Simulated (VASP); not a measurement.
Write the native input for VASP 6.6.1 that does the following.

| Item | Value |
| --- | --- |
| Task | relaxation of cell and atoms |
| Functional | PBE |
| Potentials or basis | VASP PAW PBE potentials, release 64 (Be, Zn, Te) |
| Cutoff | 600 eV |
| k mesh | 2 × 2 × 2 |
| Occupations | gaussian, width 0.1 eV |
| Spin | no spin polarisation |
| Dipole correction | no |
| Further INCAR settings | ALGO = Normal; EDIFF = 1e-07; IBRION = 2; EDIFFG = -0.025; NSW = 80; ISIF = 3 |

The structure of BeZn3Te4 lies in POSCAR:

```
BeZn3Te4
1.0
    5.8939684715     -0.1187975688      0.0472503060
   -0.1187975688      6.1292709362      0.0991257809
    0.0472503060      0.0991257809      5.9424963114
Be Zn Te
1 3 4
Direct
    0.4938667242      0.5204634756      0.5151867500
    0.0155436702      0.0043420383      0.4706427433
    0.0248692271      0.4745442217      0.0050270599
    0.4820464604      0.0051525265     -0.0000277658
    0.2513468774      0.2380725750      0.2800161962
    0.2497340863      0.7613926347      0.7323850239
    0.7201294708      0.2554982812      0.7500394033
    0.7624634837      0.7405342470      0.2467305891
```

These files were run (other wordings do the same):

INCAR

```
PREC = Accurate
ENCUT = 600
EDIFF = 1E-7
ISMEAR = 0
SIGMA = 0.1
LREAL = False
LASPH = True
NELM = 120
ALGO = Normal
ISIF = 3
LWAVE = False
LCHARG = False
GGA = PE
IBRION = 2
NSW = 80
EDIFFG = -0.025
GGA_COMPAT = False
NELMIN = 4
```

KPOINTS

```
Automatic mesh
0
Gamma
  2 2 2
```

Potentials or basis: VASP PAW PBE potentials, release 64 (Be, Zn, Te).

Launch:

```bash
$ cat potpaw_PBE.64/Be/POTCAR potpaw_PBE.64/Zn/POTCAR potpaw_PBE.64/Te/POTCAR > POTCAR
$ mpirun -np 1 vasp_std > vasp.out
```

Results of the run:

```
Relaxed volume                        : 27.93 Å³/atom
Relaxed cell                          : a = 6.074 Å, b = 6.064 Å, c = 6.068 Å, α = 90.03°, β = 90.15°, γ = 89.98°
Space group after relaxing (to 0.1 Å) : P-43m (No. 215)
Energy gained by relaxing             : 155.3 meV/atom
Ionic steps                           : 15
Pressure after relaxing               : 0.0 GPa
Largest force after relaxing          : 0.022 eV/Å
Band gap on the k mesh                : 1.55 eV
```

Caveat: the k points lie up to 0.52 Å⁻¹ apart in the final cell; spin-orbit coupling is left out, which moves the levels of the heavy elements.

It took 24 min on 1 thread of Oxide Virtual Turin-like Processor (shared host), peak memory 0.35 GiB.
